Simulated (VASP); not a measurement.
LiTlTe2:

```
CELL_PARAMETERS angstrom
4.59800 0.00000 0.00000
0.00000 4.59800 0.00000
0.00000 0.00000 6.47346
ATOMIC_POSITIONS crystal
Li 0.00000 0.00000 0.00000
Te 0.00000 0.50000 0.23092
Te 0.50000 0.00000 0.76908
Tl 0.50000 0.50000 0.50000
```

Base run:

```yaml
Program: VASP 6.6.1
Functional: r2SCAN
Potentials_or_basis: VASP PAW PBE potentials, release 64 (Li_sv, Te, Tl_d)
Cutoff: 520 eV
k_mesh: 6 × 6 × 4
Occupations: gaussian, width 0.01 eV
Spin: no spin polarisation
```

Its results: band gap on the k mesh 0.39 eV; largest force 0.003 eV/Å.

Task: The run is repeated on the same cell with these changes: functional from r2SCAN to PBE. What comes out?

Result: Band gap on the k mesh 0.16 eV; largest force 0.177 eV/Å.

Caveats: spin-orbit coupling is left out, which moves the levels of the heavy elements; the PAW data sets were made with another functional, which shifts forces and pressure a little (at least some runs).

A k mesh can miss the band edges.

Wall time of the runs with 4 atoms in the input: PBE single point, 39 s; r2SCAN single point, 4.3 min. They ran on one MPI rank of Intel Xeon 8481C. Launch command: `mpirun -np 1 vasp_std > vasp.out`. The times give a sense of scale, and aren't a controlled comparison. The hosts were shared with other jobs.
